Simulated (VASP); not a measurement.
Input of a VASP 6.6.1 run:

Contents of INCAR:

```
SYSTEM = MgZn3Se3S
PREC = Accurate
ENCUT = 600
EDIFF = 1E-6
ISMEAR = 0
SIGMA = 0.02
LREAL = .FALSE.
LASPH = .TRUE.
NELM = 120
ALGO = Normal
ISIF = 2
LWAVE = .FALSE.
LCHARG = .FALSE.
GGA = PE
NBANDS = 41
GGA_COMPAT = .FALSE.
```

File KPOINTS:

```
Automatic mesh
0
G
  12 12 2
  0 0 0
```

File POSCAR:

```
MgZn3Se3S
1.0
    4.0492073083      0.0000000000      0.0000000000
   -2.0246036541      3.5067163942      0.0000000000
    0.0000000000      0.0000000000     13.2359229413
Mg Zn Se S
1 3 3 1
Direct
    0.6666666667      0.3333333333      0.2405216042
    0.6666666667      0.3333333333      0.7523976847
    0.3333333333      0.6666666667      0.0042736978
    0.3333333333      0.6666666667      0.5017056040
    0.3333333333      0.6666666667      0.6898170172
    0.6666666667      0.3333333333      0.9406790118
    0.6666666667      0.3333333333      0.4379842694
    0.3333333333      0.6666666667      0.1826211111
```

Potentials or basis: VASP PAW PBE potentials, release 64 (Mg, Zn, Se, S).

Run with:

```bash
$ cat potpaw_PBE.64/Mg/POTCAR potpaw_PBE.64/Zn/POTCAR potpaw_PBE.64/Se/POTCAR potpaw_PBE.64/S/POTCAR > POTCAR
$ mpirun -np 1 vasp_std > vasp.out
```

Task: Estimate the pressure.

Result: 0.1 GPa.

Task: Estimate the largest force.

Result: 0.022 eV/Å.

Task: What does it give for the band gap on the k mesh?

Result: 1.50 eV.

Forces on the atoms (eV/Å):
```
Mg   0.000  0.000 -0.003
Zn   0.000  0.000 -0.001
Zn   0.000  0.000  0.004
Zn   0.000  0.000 -0.002
Se   0.000  0.000  0.001
Se   0.000  0.000  0.000
Se   0.000  0.000 -0.021
S    0.000  0.000  0.022
```

The PBE single point behind this (8 atoms in its input) took 7.4 min on one MPI rank of virtual AMD Turin. The host was shared with other jobs.
